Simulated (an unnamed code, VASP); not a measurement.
**Two plane-wave programs on H4BrN**

The input POSCAR:

```
H4BrN
1.0
    5.9196870000      0.0000000000      0.0000000000
    0.0000000000      5.9196870000      0.0000000000
    0.0000000000      0.0000000000      4.2025100000
N Br H
2 2 8
Direct
    0.0000000000      0.0000000000      0.0000000000
    0.5000000000      0.5000000000      0.0000000000
    0.0000000000      0.5000000000      0.4700000000
    0.5000000000      0.0000000000      0.5300000000
    0.0000000000      0.1470000000      0.1470000000
    0.3530000000      0.5000000000      0.1470000000
    0.0000000000      0.8530000000      0.1470000000
    0.6470000000      0.5000000000      0.1470000000
    0.5000000000      0.3530000000      0.8530000000
    0.8530000000      0.0000000000      0.8530000000
    0.5000000000      0.6470000000      0.8530000000
    0.1470000000      0.0000000000      0.8530000000
```

File INCAR.step1:

```
  PREC = Accurate
  ENCUT = 660
  ISMEAR = 0
  SIGMA = 0.0587
  LREAL = F
  LASPH = T
  NELM = 120
  NBANDS = 28
  GGA = PE
  ALGO = Normal
  EDIFF = 1E-5
  LWAVE = T
  LCHARG = F
  GGA_COMPAT = F
```

File INCAR.step2:

```
  PREC = Accurate
  ENCUT = 660
  EDIFF = 1E-6
  ISMEAR = 0
  SIGMA = 0.0587
  LREAL = F
  LASPH = T
  NELM = 120
  ALGO = Normal
  ISIF = 2
  LWAVE = F
  LCHARG = F
  METAGGA = R2SCAN
  LMIXTAU = T
  NBANDS = 28
  ISTART = 1
  GGA_COMPAT = F
```

The input KPOINTS:

```
Automatic mesh
0
Gamma
  5 5 6
```

Input for the unnamed code:

```yaml
crystal:
  lattice:
    - [5.919687, 0.0, 0.0]
    - [0.0, 5.919687, 0.0]
    - [0.0, 0.0, 4.20251]
  atoms:
    - { symbol: "N", position: [0.0, 0.0, 0.0] }
    - { symbol: "N", position: [0.5, 0.5, 0.0] }
    - { symbol: Br, position: [0.0, 0.5, 0.47] }
    - { symbol: Br, position: [0.5, 0.0, 0.53] }
    - { symbol: H, position: [0.0, 0.147, 0.147] }
    - { symbol: H, position: [0.353, 0.5, 0.147] }
    - { symbol: H, position: [0.0, 0.853, 0.147] }
    - { symbol: H, position: [0.647, 0.5, 0.147] }
    - { symbol: H, position: [0.5, 0.353, 0.853] }
    - { symbol: H, position: [0.853, 0.0, 0.853] }
    - { symbol: H, position: [0.5, 0.647, 0.853] }
    - { symbol: H, position: [0.147, 0.0, 0.853] }
  symmetry: { tolerance: 0.0003 }
kpoints:
  mp_grid: { grid: [5, 5, 6], shift: [0, 0, 0] }
  band_path:
    path:
      - [0.0, 0.0, 0.0]
      - [0.0, 0.5, 0.0]
      - [0.5, 0.5, 0.0]
      - [0.0, 0.0, 0.0]
      - [0.0, 0.0, 0.5]
      - [0.0, 0.5, 0.5]
      - [0.5, 0.5, 0.5]
      - [0.0, 0.0, 0.5]
      - [0.0, 0.5, 0.0]
      - [0.0, 0.5, 0.5]
      - [0.5, 0.5, 0.0]
    npoints: 6
magnetization:
  spin_polarized: false
scf:
  occupations: { method: gaussian, width: 0.0587 }
  lower_state_search: "off"
  max_iter: 200
hamiltonian:
  pseudopotentials: { kind: paw }
  xc: r2scan
basis:
  ecutwfc: 500
  fft_grid_basis: typed
output:
  forces: true
  stress: true
  eigenvalues: true
  bader: true
  populations: true
  elf: true
  write_potential: true
  volumetric_format: npy
  dos:
    e_range: [-12, 8]
    de: 0.05
    projected: { site_lists: { Br: [Br], H: [H], "N": ["N"] } }
checkpoint:
  read: saved_state
```

Alike in both runs: task single point; functional r2SCAN; k mesh 5 × 5 × 6; occupations gaussian, width 0.0587 eV; no spin polarisation.

```csv
,VASP,unnamed code
version,VASP 6.6.1,unnamed code
potentials or method,"VASP PAW PBE potentials, release 64 (N, Br, H)",PAW plane waves
plane-wave cutoff (eV),660,500
valence electrons in the cell,32,32
```

VASP gave:

| Item | Value |
| --- | --- |
| gap on the k mesh at the Fermi level (eV) | 4.40 |
| pressure (GPa) | -5.3 |
| rms of the force components (eV/Å) | 0.533 |

Q: Which values does the unnamed code return?

A: gap on the k mesh at the Fermi level (eV): 4.39; pressure (GPa): -5.4; rms of the force components (eV/Å): 0.563.

VASP's potentials were made for PBE, not for r2SCAN. Atom by atom the forces differ by 0.030 eV/Å (rms over components). With one functional, cell and mesh, what is left measures potentials, basis and numerics.
